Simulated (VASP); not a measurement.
Wanted: the native input for a VASP 6.6.1 run.

* Task: single point
* Functional: PBE
* Potentials or basis: VASP PAW PBE potentials, release 64 (Si, W_sv)
* Cutoff: 520 eV
* k mesh: 9 × 9 × 6
* Occupations: gaussian, width 0.03 eV
* Spin: no spin polarisation
* Dipole correction: no
* Further INCAR settings: ALGO = Normal; EDIFF = 1e-06; NBANDS = 43

The structure of Si2W lies in POSCAR:

```
Si2W
1.0
    4.6907127290      0.0000000000      0.0000000000
   -2.3453563645      4.0622763851      0.0000000000
    0.0000000000      0.0000000000      6.4323743652
Si W
6 3
Direct
    0.8238313095      0.6476626189      0.5000000000
    0.1761686905      0.8238313095      0.8333333333
    0.6476626189      0.8238313095      0.1666666667
    0.1761686905      0.3523373811      0.5000000000
    0.8238313095      0.1761686905      0.8333333333
    0.3523373811      0.1761686905      0.1666666667
    0.0000000000      0.5000000000      0.1666666667
    0.5000000000      0.5000000000      0.8333333333
    0.5000000000      0.0000000000      0.5000000000
```

This cell differs from its parent crystal: atoms shifted along a free coordinate, c/a of the conventional cell at fixed volume 1.3713.

One way to write it, as run:

INCAR

```
SYSTEM = Si2W
PREC = Accurate
ENCUT = 520
EDIFF = 1E-6
ISMEAR = 0
SIGMA = 0.03
LREAL = .False.
LASPH = .True.
NELM = 100
ALGO = Normal
ISIF = 2
LWAVE = .False.
LCHARG = .False.
GGA = PE
NBANDS = 43
```

KPOINTS

```
regular mesh
0
Gamma
  9 9 6
  0 0 0
```

Potentials or basis: VASP PAW PBE potentials, release 64 (Si, W_sv).

Run with:

```sh
$ cat potpaw_PBE.64/Si/POTCAR potpaw_PBE.64/W_sv/POTCAR > POTCAR
$ mpirun -np 1 vasp_std > vasp.out
```

It gave:

The pressure is 3.5 GPa. The largest force is 1.488 eV/Å and the band gap on the k mesh is 0.20 eV (least direct gap 0.47 eV).

Caveat: the stress differs along the axes, from -1 to 13 GPa; spin-orbit coupling is left out, which moves the levels of the heavy elements; forces of over 1 eV/Å act on the atoms, so gaps and moduli don't describe the material at rest.

Wall time 97 s on 1 thread of Intel(R) Xeon(R) 6975P-C (Granite Rapids), on a shared host, peak memory 0.35 GiB.
